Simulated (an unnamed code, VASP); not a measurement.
**SnS2: VASP beside the unnamed code**

Contents of INCAR:

```
  ALGO = Normal
  EDIFF = 1E-8
  ENCUT = 400
  GGA = PE
  GGA_COMPAT = F
  ISIF = 2
  ISMEAR = 0
  LASPH = T
  LCHARG = F
  LEFG = T
  LREAL = F
  LWAVE = F
  NBANDS = 64
  NELM = 120
  PREC = Accurate
  SIGMA = 0.01
```

File KPOINTS:

```
k-points
0
Gamma
  5 5 5
```

File POSCAR:

```
SnS2
1.0
   -5.4585000000      3.1514664444      5.8680000000
    5.4585000000     -3.1514664444      5.8680000000
    1.8195000000      3.1514664444     -5.8680000000
Sn S
4 8
Direct
    0.0000000000      0.0000000000      0.0000000000
    0.5000000000      0.5000000000      0.0000000000
    0.5000000000      0.0000000000      0.5000000000
    0.0000000000      0.5000000000      0.5000000000
    0.4601127092      0.2934460426      0.5000000000
    0.9601127092      0.7934460426      0.5000000000
    0.9601127092      0.2934460426      0.0000000000
    0.4601127092      0.7934460426      0.0000000000
    0.5398872908      0.7065539574      0.5000000000
    0.0398872908      0.2065539574      0.5000000000
    0.0398872908      0.7065539574      0.0000000000
    0.5398872908      0.2065539574      0.0000000000
```

Input for the unnamed code:

```yaml
crystal:
  lattice:
    - [-5.4585, 3.1514664444, 5.868]
    - [5.4585, -3.1514664444, 5.868]
    - [1.8195, 3.1514664444, -5.868]
  atoms:
    - { symbol: Sn, position: [0.0, 0.0, 0.0] }
    - { symbol: Sn, position: [0.5, 0.5, 0.0] }
    - { symbol: Sn, position: [0.5, 0.0, 0.5] }
    - { symbol: Sn, position: [0.0, 0.5, 0.5] }
    - { symbol: S, position: [0.4601127092, 0.2934460426, 0.5] }
    - { symbol: S, position: [0.9601127092, 0.7934460426, 0.5] }
    - { symbol: S, position: [0.9601127092, 0.2934460426, 0.0] }
    - { symbol: S, position: [0.4601127092, 0.7934460426, 0.0] }
    - { symbol: S, position: [0.5398872908, 0.7065539574, 0.5] }
    - { symbol: S, position: [0.0398872908, 0.2065539574, 0.5] }
    - { symbol: S, position: [0.0398872908, 0.7065539574, 0.0] }
    - { symbol: S, position: [0.5398872908, 0.2065539574, 0.0] }
kpoints:
  mp_grid: { grid: [5, 5, 5] }
scf:
  occupations: { method: fixed }
hamiltonian:
  xc: pbe
  pseudopotentials: { kind: paw }
output:
  forces: true
  efg:
    quadrupole_moments_barn: { Sn: -0.132, S: -0.0694 }
    contact_densities: true
  core_levels:
    shells: { S: "2p", Sn: "3d" }
    counted_from: valence_top
    eps_inf: [8.579, 8.579, 6.449]
```

Alike in both runs: task electric field gradients; functional PBE; k mesh 5 × 5 × 5; no spin polarisation.

|  | VASP | unnamed code |
| --- | --- | --- |
| version | VASP 6.6.1 | unnamed code |
| potentials or method | VASP PAW PBE potentials, release 64 (Sn_d, S) | plane-wave PAW, scalar-relativistic |
| plane-wave cutoff (eV) | 400 | 420 |
| occupations | gaussian, width 0.01 eV | fixed |
| valence electrons in the cell | 104 | 104 |

|  | VASP | unnamed code | unnamed code less VASP |
| --- | --- | --- | --- |
| gap on the k mesh at the Fermi level (eV) | 1.39 | 1.39 | -0.009 |
| rms of the force components (eV/Å) | 0.000 | 0.003 | +0.0028 |
| size of Vzz on the site where it differs most (V/Å²) | 8.6 | 5.8 | -2.76 |

Atom by atom the forces differ by 0.003 eV/Å (rms over components).

Run times:

|  | VASP | unnamed code |
| --- | --- | --- |
| wall time | not given | 6.3 min |
| run on | 1 core | 1 thread |
| processor | AMD EPYC 7R43 (Zen 3) | Arm Neoverse V1 |
| launch command | `mpirun -np 1 vasp_std > vasp.out` | `dft run input.yaml --threads 1 --pin off --max-ram 3072MiB --backend cpu --events-out ev --progress --plain --runs-dir out` |

Each run was timed once on a host shared with other jobs, which can slow it. A run may also have computed things that aren't shown. The unnamed code was a development build.
